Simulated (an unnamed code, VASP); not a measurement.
# WC in VASP and in the unnamed code

The input INCAR:

```
PREC     = Accurate       # precision mode
ENCUT    = 600            # plane-wave cutoff, eV
EDIFF    = 1E-6           # SCF threshold, eV
ISMEAR   = 0              # smearing method
SIGMA    = 0.1            # smearing width, eV
LREAL    = F              # projectors in reciprocal space
LASPH    = T              # aspherical terms in the spheres
NELM     = 80             # most SCF steps
ALGO     = Normal         # electronic algorithm
ISIF     = 3              # what is computed and relaxed
LWAVE    = F              # write WAVECAR
LCHARG   = F              # write CHGCAR
GGA      = PE             # functional
IBRION   = 2              # ionic algorithm
NSW      = 90             # ionic steps
EDIFFG   = -0.04          # ionic threshold
```

The input KPOINTS:

```
regular mesh
0
Gamma
  6 6 2
```

The input POSCAR:

```
WC
1.0
    3.2587110000      0.0000000000      0.0000000000
   -1.6293555000      2.8221265100      0.0000000000
    0.0000000000      0.0000000000     10.7380368800
W C
4 4
Direct
    0.3333333300      0.6666666700      0.8750000000
    0.6666666700      0.3333333300      0.1250000000
    0.6666666700      0.3333333300      0.3750000000
    0.3333333300      0.6666666700      0.6250000000
    0.6666666700      0.3333333300      0.7500000000
    0.0000000000      0.0000000000      0.0000000000
    0.3333333300      0.6666666700      0.2500000000
    0.0000000000      0.0000000000      0.5000000000
```

Input for the unnamed code:

```yaml
crystal:
  lattice:
    - [3.258711, 0.0, 0.0]
    - [-1.6293555, 2.82212651, 0.0]
    - [0.0, 0.0, 10.73803688]
  atoms:
    - { symbol: W, position: [0.33333333, 0.66666667, 0.875] }
    - { symbol: W, position: [0.66666667, 0.33333333, 0.125] }
    - { symbol: W, position: [0.66666667, 0.33333333, 0.375] }
    - { symbol: W, position: [0.33333333, 0.66666667, 0.625] }
    - { symbol: C, position: [0.66666667, 0.33333333, 0.75] }
    - { symbol: C, position: [0.0, 0.0, 0.0] }
    - { symbol: C, position: [0.33333333, 0.66666667, 0.25] }
    - { symbol: C, position: [0.0, 0.0, 0.5] }
basis:
  ecutwfc: 420
kpoints:
  mp_grid: { grid: [6, 6, 2] }
hamiltonian:
  xc: pbe
scf:
  occupations: { method: gaussian, width: 0.1 }
  lower_state_search: "off"
output:
  forces: true
  stress: true
  eigenvalues: true
relax:
  adjacent_minimum: "off"
  f_tol: 0.04
  max_steps: 70
  cell: { stress_tol: 0.4 }
```

Alike in both runs: task relaxation of cell and atoms; functional PBE; k mesh 6 × 6 × 2; occupations gaussian, width 0.1 eV; no spin polarisation.

|  | VASP | unnamed code |
| --- | --- | --- |
| version | VASP 6.6.1 | unnamed code |
| potentials or method | VASP PAW PBE potentials, release 64 (W_sv, C) | scalar-relativistic, plane waves, PAW |
| plane-wave cutoff (eV) | 600 | 420 |
| valence electrons in the cell | 72 | 72 |

VASP gave:

```
gap on the k mesh at the Fermi level, each at its own relaxed structure (eV)  : none
relaxed volume (Å³/atom)                                                      : 10.60
relaxed length of the cell vector where the two differ most in proportion (Å) : 2.976
```

Q: What did the unnamed code give for the same quantities?

A: gap on the k mesh at the Fermi level, each at its own relaxed structure (eV): none; relaxed volume (Å³/atom): 10.58; relaxed length of the cell vector where the two differ most in proportion (Å): 2.974.

A gap of «none» marks a metal or a gap that the smearing closes.

The k mesh is coarse, so the values compare programs but aren't converged. Neither program's run includes spin-orbit coupling.

Cost of the runs:

|  | VASP | unnamed code |
| --- | --- | --- |
| wall time | not given | 26 s |
| run on | 1 core | 1 thread |
| processor | AMD EPYC 7R13 (Zen 3) | Arm Neoverse V1 |
| launch command | `mpirun -np 1 vasp_std > vasp.out` | `dft run input.yaml --threads 1 --pin off --max-ram 2560MiB --backend cpu --events-out ev --progress --plain --runs-dir out` |

Each run was timed once on a host shared with other jobs, which can slow it. The unnamed code's time covers its whole relaxation, of 7 steps. The unnamed code was a development build. These times show the scale of the cost.
